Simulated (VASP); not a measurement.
Wanted: the native input for a VASP 6.6.1 run.

```yaml
Task: relaxation of cell and atoms
Functional: PBE
Potentials_or_basis: VASP PAW PBE potentials, release 64 (Zn)
Cutoff: 600 eV
k_mesh: 9 × 9 × 13
Occupations: fermi-dirac, width 0.05 eV
Spin: no spin polarisation
Target_pressure: 54 GPa
Dipole_correction: no
Further_INCAR_settings: ALGO = Normal; EDIFF = 1e-06; IBRION = 2; EDIFFG = -0.005; NSW = 32; ISIF = 3
```

The structure of Zn lies in POSCAR:

```
Zn
1.0
    3.9840595150      0.0000000000      0.0000000000
   -1.9920297575      3.4502967502      0.0000000000
    0.0000000000      0.0000000000      2.4121586852
Zn
3
Direct
    0.0000000000      0.0000000000      0.0000000000
    0.3333333333      0.6666666667      0.5000000000
    0.6666666667      0.3333333333      0.5000000000
```

This isn't the form of Zn at room conditions, which is hcp.

The input as run:

INCAR

```
PREC = Accurate
ENCUT = 600
EDIFF = 1E-6
ISMEAR = -1
SIGMA = 0.05
LREAL = False
LASPH = True
NELM = 100
ALGO = Normal
ISIF = 3
LWAVE = False
LCHARG = False
GGA = PE
IBRION = 2
NSW = 32
EDIFFG = -0.005
PSTRESS = 540.0
```

KPOINTS

```
Automatic mesh
0
Gamma
  9 9 13
```

Potentials or basis: VASP PAW PBE potentials, release 64 (Zn).

Launch:

```sh
$ cat potpaw_PBE.64/Zn/POTCAR > POTCAR
$ mpirun -np 1 vasp_std > vasp.out
```

Results of the run:

| Quantity | Value |
| --- | --- |
| Relaxed volume | 11.09 Å³/atom |
| Relaxed cell | a = 3.989 Å, b = 3.989 Å, c = 2.414 Å, α = 90.00°, β = 90.00°, γ = 120.00° |
| Space group after relaxing (to 0.1 Å) | P6/mmm (No. 191) |
| Energy change on relaxing (the run minimises the enthalpy) | -12.7 meV/atom |
| Ionic steps | 5 |
| Pressure after relaxing | 54.0 GPa |
| Band gap on the k mesh | zero (bands 18 and 19 overlap by 5.29 eV) |

Caveat: the cell is relaxed towards a set pressure, so the run minimises the enthalpy, not the energy.

Wall time 62 s on 1 thread of Intel(R) Xeon(R) 6975P-C (Granite Rapids) (shared host), peak memory 0.19 GiB.
